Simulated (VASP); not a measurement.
Wanted: the native input for a VASP 6.6.1 run.

| Quantity | Value |
| --- | --- |
| Task | relaxation of cell and atoms |
| Functional | PBE |
| Dispersion | D3(BJ) |
| Potentials or basis | VASP PAW PBE potentials, release 64 (Pb_d, O) |
| Cutoff | 600 eV |
| k mesh | 8 × 8 × 10 |
| Occupations | gaussian, width 0.1 eV |
| Spin | no spin polarisation |
| Dipole correction | no |
| Further INCAR settings | ALGO = Normal; EDIFF = 1e-07; IBRION = 2; EDIFFG = -0.002; NSW = 100; ISIF = 3 |

The structure of PbO2 lies in POSCAR:

```
PbO2
1.0
    5.0292810994      0.0000000000      0.0000000000
    0.0000000000      5.0292810994      0.0000000000
    0.0000000000      0.0000000000      3.4401542276
Pb O
2 4
Direct
    0.0000000000      0.0000000000      0.0000000000
    0.5000000000      0.5000000000      0.5000000000
    0.3075191200      0.3075191200      0.0000000000
    0.1924808800      0.8075191200      0.5000000000
    0.6924808800      0.6924808800      0.0000000000
    0.8075191200      0.1924808800      0.5000000000
```

The input as run:

INCAR

```
PREC     = Accurate       # precision mode
ENCUT    = 600            # plane-wave cutoff, eV
EDIFF    = 1E-7           # SCF threshold, eV
ISMEAR   = 0              # smearing method
SIGMA    = 0.1            # smearing width, eV
LREAL    = False          # projectors in reciprocal space
LASPH    = True           # aspherical terms in the spheres
NELM     = 120            # most SCF steps
ALGO     = Normal         # electronic algorithm
ISIF     = 3              # what is computed and relaxed
LWAVE    = False          # write WAVECAR
LCHARG   = False          # write CHGCAR
GGA      = PE             # functional
IVDW     = 12             # dispersion correction
IBRION   = 2              # ionic algorithm
NSW      = 100            # ionic steps
EDIFFG   = -0.002         # ionic threshold
GGA_COMPAT= False        
NELMIN   = 4
```

KPOINTS

```
Automatic mesh
0
Gamma
  8 8 10
```

Potentials or basis: VASP PAW PBE potentials, release 64 (Pb_d, O).

The run is started by

```console
$ cat potpaw_PBE.64/Pb_d/POTCAR potpaw_PBE.64/O/POTCAR > POTCAR
$ mpirun -np 1 vasp_std > vasp.out
```

Results of the run:

| Item | Value |
| --- | --- |
| Relaxed volume | 14.52 Å³/atom |
| Relaxed cell | a = 5.029 Å, b = 5.029 Å, c = 3.444 Å, α = 90.00°, β = 90.00°, γ = 90.00° |
| Space group after relaxing (to 0.1 Å) | P4_2/mnm (No. 136) |
| Energy gained by relaxing | 0.0 meV/atom |
| Ionic steps | 6 |
| Pressure after relaxing | 0.0 GPa |
| Band gap on the k mesh | 0.05 eV (least direct gap 0.06 eV) |
| Dispersion energy per atom | -0.207 eV |

Caveat: spin-orbit coupling is left out, which moves the levels of the heavy elements.

It took 18 min on 1 thread of Oxide Virtual Turin-like Processor, with other jobs on the host, peak memory 0.35 GiB.
